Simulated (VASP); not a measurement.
A run of VASP 6.6.1:

The input INCAR:

```
SYSTEM = TaNbW
PREC     = Accurate       ! precision mode
ENCUT    = 400            ! plane-wave cutoff, eV
EDIFF    = 1E-8           ! SCF threshold, eV
ISMEAR   = -1             ! smearing method
SIGMA    = 0.05           ! smearing width, eV
LREAL    = .FALSE.        ! projectors in reciprocal space
LASPH    = .TRUE.         ! aspherical terms in the spheres
NELM     = 120            ! most SCF steps
ALGO     = Normal         ! electronic algorithm
ISIF     = 2              ! what is computed and relaxed
LWAVE    = .FALSE.        ! write WAVECAR
LCHARG   = .FALSE.        ! write CHGCAR
LEFG     = .TRUE.       
NBANDS   = 26             ! bands
GGA_COMPAT= .FALSE.
```

KPOINTS

```
regular mesh
0
G
  11 11 11
  0 0 0
```

Contents of POSCAR:

```
TaNbW
1.0
    0.0000000000      2.3371238900      6.8807441800
    1.6158218600      0.0000000000      6.8807441800
    1.6158218600      2.3371238900      0.0000000000
Ta Nb W
1 1 1
Direct
    0.6710551500      0.6710551500      0.3289448500
    0.9965620600      0.9965620600      0.0034379400
    0.3323857900      0.3323857900      0.6676142100
```

Potentials or basis: VASP PAW LDA potentials, release 64 (Ta_pv, Nb_sv, W_sv).

Run with:

```console
$ cat potpaw_LDA.64/Ta_pv/POTCAR potpaw_LDA.64/Nb_sv/POTCAR potpaw_LDA.64/W_sv/POTCAR > POTCAR
$ mpirun -np 1 vasp_std > vasp.out
```

Hardware: 1 thread of Oxide Virtual Turin-like Processor, on a shared host.

How long does it take, and how much memory?

Run time: 13 min on 1 thread of Oxide Virtual Turin-like Processor, on a shared host, peak memory 0.3 GiB. Counts: scf iterations 16, k points 216.
